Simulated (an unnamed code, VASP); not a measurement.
# Two plane-wave programs on PtS2

The input INCAR:

```
PREC = Accurate
ENCUT = 520
EDIFF = 1E-6
ISMEAR = 0
SIGMA = 0.02
LREAL = False
LASPH = True
NELM = 100
ALGO = Normal
ISIF = 2
LWAVE = False
LCHARG = False
LDIPOL = True
IDIPOL = 3
DIPOL = 0.5 0.5 0.500
GGA = PE
IVDW = 12
NBANDS = 18
```

File KPOINTS:

```
Automatic mesh
0
Gamma
  9 9 1
```

The input POSCAR:

```
PtS2
1.0
    3.6360000000      0.0000000000      0.0000000000
   -1.8180000000      3.1488683682      0.0000000000
    0.0000000000      0.0000000000     30.8254864268
S Pt
2 1
Direct
    0.6666666667      0.3333333333      0.4597086650
    0.3333333333      0.6666666667      0.5402913350
    0.0000000000      0.0000000000      0.5000000000
```

Input for the unnamed code:

```yaml
crystal:
  lattice:
    - [3.636, 0.0, 0.0]
    - [-1.818, 3.1488683682, 0.0]
    - [0.0, 0.0, 30.8254864268]
  atoms:
    - { symbol: S, position: [0.6666666667, 0.3333333333, 0.459708665] }
    - { symbol: Pt, position: [0.0, 0.0, 0.5] }
    - { symbol: S, position: [0.3333333333, 0.6666666667, 0.540291335] }
  periodic: [true, true, false]
basis:
  ecutwfc: 420
kpoints:
  mp_grid: { grid: [9, 9, 1] }
hamiltonian:
  xc: pbe
  dispersion: d3bj
scf:
  occupations: { method: gaussian, width: 0.02 }
output:
  forces: true
  stress: true
  eigenvalues: true
```

Alike in both runs: task single point; functional PBE; dispersion D3(BJ); k mesh 9 × 9 × 1; occupations gaussian, width 0.02 eV; no spin polarisation.

```csv
,VASP,unnamed code
version,VASP 6.6.1,unnamed code
potentials or method,"VASP PAW PBE potentials, release 64 (S, Pt)","scalar-relativistic, plane waves, PAW"
plane-wave cutoff (eV),520,420
valence electrons in the cell,22,30
```

|  | VASP | unnamed code | unnamed code less VASP |
| --- | --- | --- | --- |
| gap on the k mesh at the Fermi level (eV) | 1.73 | 1.73 | 0.000 |
| least direct gap on the mesh (eV) | 1.78 | 1.78 | -0.002 |
| rms of the force components (eV/Å) | 0.300 | 0.284 | -0.0153 |

VASP's potentials hold 22 valence electrons a cell and the unnamed code's 30, so a difference there can come from the potentials and not from the codes.

Spin-orbit coupling is off throughout.

Run times:

- unnamed code: 5.3 s of wall time on 1 thread of an Arm Neoverse V1, started by `dft run input.yaml --threads 1 --pin off --max-ram 3072MiB --backend cpu --events-out ev --progress --plain --runs-dir out`.

Each time is that of a single run on a host shared with other jobs, which can slow it. A time includes anything else that the run computed. The unnamed code was a development build.
